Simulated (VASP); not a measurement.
# Ta: relaxation of cell and atoms with LDA

The system is Ta.

```
Ta
1.0
    -1.62635    1.62635    1.62635
     1.62635   -1.62635    1.62635
     1.62635    1.62635   -1.62635
Ta
1
Cartesian
  0.0000 0.0000 0.0000
```

* Program: VASP 6.6.1
* Task: relaxation of cell and atoms
* Functional: LDA
* Potentials or basis: VASP PAW LDA potentials, release 64 (Ta_pv)
* Cutoff: 500 eV
* k mesh: 16 × 16 × 16
* Occupations: fermi-dirac, width 0.15 eV
* Spin: no spin polarisation
* Dipole correction: no
* Further INCAR settings: ALGO = Normal; EDIFF = 1e-07; IBRION = 2; EDIFFG = -0.001; NSW = 80; ISIF = 3

The relaxed volume is 17.32 Å³/atom and the relaxed cell is a = 2.823 Å, b = 2.823 Å, c = 2.823 Å, α = 109.47°, β = 109.47°, γ = 109.47°. The space group after relaxing (to 0.1 Å) is Im-3m (No. 229), the energy gained by relaxing is 0.5 meV/atom and the ionic steps are 3. The pressure after relaxing is 0.0 GPa. The band gap on the k mesh is zero (an odd number of electrons rules out a gap without spin polarisation).

Step by step:
```tsv
step	energy change (eV)	largest force (eV/Å)	pressure (GPa)	volume (Å³)
1	0.0000	0.0000	1.43	17.21
2	0.0023	0.0000	-3.25	17.59
3	-0.0005	0.0000	-0.01	17.32
```

Final structure:
```
CELL_PARAMETERS angstrom
-1.62993 1.62993 1.62993
1.62993 -1.62993 1.62993
1.62993 1.62993 -1.62993
ATOMIC_POSITIONS crystal
Ta 0.00000 0.00000 0.00000
```

Levels at points of the mesh, in eV from the Fermi level:
| k point | band 2 | band 3 | band 4 | band 5 | band 6 | band 7 | band 8 | band 9 |
| --- | --- | --- | --- | --- | --- | --- | --- | --- |
| (0.00, 0.00, 0.00) | -32.77 | -32.77 | -8.02 | 0.64 | 0.64 | 0.64 | 4.04 | 4.04 |
| (0.50, 0.00, 0.00) | -33.21 | -32.78 | -4.58 | -1.73 | 1.90 | 3.95 | 5.01 | 8.11 |
| (0.50, 0.50, 0.50) | -33.71 | -33.71 | -4.09 | -4.09 | 7.08 | 7.08 | 7.08 | 9.09 |

Wall time 26 s on 1 thread of Intel(R) Xeon(R) Processor (Emerald Rapids) (shared host), peak memory 0.15 GiB.

Caveat: spin-orbit coupling is left out, which moves the levels of the heavy elements.
